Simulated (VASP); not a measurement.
Here is a VASP 6.6.1 calculation.

Contents of INCAR:

```
  PREC = Accurate
  ENCUT = 500
  EDIFF = 1E-6
  ISMEAR = 0
  SIGMA = 0.1
  LREAL = F
  LASPH = T
  NELM = 120
  ALGO = Normal
  ISIF = 2
  LWAVE = F
  LCHARG = F
  NBANDS = 16
  GGA_COMPAT = F
```

KPOINTS

```
regular mesh
0
Gamma
  6 6 6
```

File POSCAR:

```
CdSe
1.0
    0.0000000000      3.0500000000      3.0500000000
    3.0500000000      0.0000000000      3.0500000000
    3.0500000000      3.0500000000      0.0000000000
Cd Se
1 1
Direct
    0.0000000000      0.0000000000      0.0000000000
    0.2500000000      0.2500000000      0.2500000000
```

Potentials or basis: VASP PAW LDA potentials, release 64 (Cd, Se).

Launch:

```bash
$ cat potpaw_LDA.64/Cd/POTCAR potpaw_LDA.64/Se/POTCAR > POTCAR
$ mpirun -np 1 vasp_std > vasp.out
```

(1) What does it give for the pressure?

(2) Estimate the band gap on the k mesh.

Answers

(1) -2.0 GPa.

(2) 0.34 eV.

Caveat: semilocal functionals underestimate gaps, and a narrow one can read as zero.

The LDA single point behind this (2 atoms in its input) took 7.8 s of wall time on one MPI rank of Intel Xeon (Emerald Rapids). The host was shared with other jobs, which can slow a run.
